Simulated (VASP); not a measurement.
Set up this calculation in VASP 6.6.1, as the native input.

- Task: single point
- Functional: PBE
- Potentials or basis: VASP PAW PBE potentials, release 64 (Al, N, F)
- Cutoff: 520 eV
- k mesh: 1 × 1 × 1
- Occupations: fermi-dirac, width 0.01 eV
- Spin: collinear spin
- Fixed moment: 1 μB
- Dipole correction: no
- Further INCAR settings: LREAL = Auto; ALGO = Normal; EDIFF = 1e-06; NBANDS = 94

The structure of Al16N16F (a cell with a defect) lies in POSCAR:

```
Al16N16F
1.0
    6.2595139100      0.0000000600      0.0000000000
   -3.1297570100      5.4208980300      0.0000000000
    0.0000000000      0.0000000000     10.0348065900
Al N F
16 16 1
Direct
    0.3252283851      0.1626575478      0.2479560495
    0.1666498822      0.3332866584      0.4996639402
    0.3333797837      0.1668031708      0.7485926044
    0.1683274648      0.3366108309      0.9945047680
    0.3333323090      0.6666489500      0.2424850921
    0.1668386512      0.8336148300      0.4997113751
    0.3333679534      0.6667327000      0.7457054536
    0.1684293773      0.8318623529      0.9943922596
    0.8374560868      0.1626490565      0.2479174838
    0.6667921361      0.3335976715      0.5075663347
    0.8334437535      0.1668064857      0.7485691859
    0.6668400597      0.3336548575      0.9998758730
    0.8375980785      0.6751859064      0.2477293386
    0.6667850877      0.8336140866      0.4997357901
    0.8335533462      0.6670890930      0.7484618595
    0.6634450265      0.8318512791      0.9943754183
    0.3433430290      0.1717674773      0.4561413276
    0.1730303820      0.3460668286      0.1827686447
    0.3341657212      0.1671730357      0.9426243461
    0.1667757158      0.3335207525      0.6943574784
    0.3333780446      0.6667378652      0.4395095172
    0.1732514907      0.8270498661      0.1826553391
    0.3333328924      0.6666648146      0.9345062026
    0.1669817746      0.8335310801      0.6944487607
    0.8284078266      0.1717588018      0.4562366956
    0.6668354471      0.3336766252      0.1990572496
    0.8330451945      0.1671647290      0.9425933540
    0.6667943298      0.3335982249      0.7025991918
    0.8285779214      0.6571864902      0.4566790559
    0.6537972019      0.8270679389      0.1826311233
    0.8331861918      0.6663349744      0.9425491080
    0.6665357291      0.8335070933      0.6944620145
   -0.0002092612     -0.0002942317      0.3181371730
```

One way to write it, as run:

INCAR

```
PREC = Accurate
ENCUT = 520
EDIFF = 1E-6
ISMEAR = -1
SIGMA = 0.01
LREAL = Auto
LASPH = T
NELM = 200
ALGO = Normal
ISIF = 2
LWAVE = F
LCHARG = T
ISPIN = 2
MAGMOM = 0 0 0 0 0 0 0 0 0 0 0 0 0.01 0 0 0 0 0 0 0 0 0.45 0 0 0 0 0 0 0 0.25 0 0 0.16
LORBIT = 11
NUPDOWN = 1.0
GGA = PE
LELF = T
LVHAR = T
NBANDS = 94
GGA_COMPAT = F
```

KPOINTS

```
Automatic mesh
0
Gamma
  1 1 1
```

Potentials or basis: VASP PAW PBE potentials, release 64 (Al, N, F).

Run with:

```console
$ cat potpaw_PBE.64/Al/POTCAR potpaw_PBE.64/N/POTCAR potpaw_PBE.64/F/POTCAR > POTCAR
$ mpirun -np 1 vasp_gam > vasp.out
```

Results of the run:

- Pressure: 5.8 GPa
- Largest force: 0.022 eV/Å
- Net moment: 1.00 μB per cell
- Site moments: Al -0.00; N +0.06, +0.05, +0.04, +0.03 (each value once); F +0.01 μB
- Valence electrons inside the program's atomic spheres: Al 0.73, 0.78, 0.79, 0.82, 0.80, 0.85, 0.77 (each value once); N 3.87, 3.89, 3.85, 3.88, 3.83 (each value once); F 6.25

Caveat: the k points lie up to 1.16 Å⁻¹ apart, too coarse for converged energies, forces and pressures; the total moment is fixed, so each spin has its own Fermi level and the state may be an excited one.

Wall time 3 min on 1 thread of Intel Xeon 8481C, with other jobs on the host, peak memory 0.56 GiB.
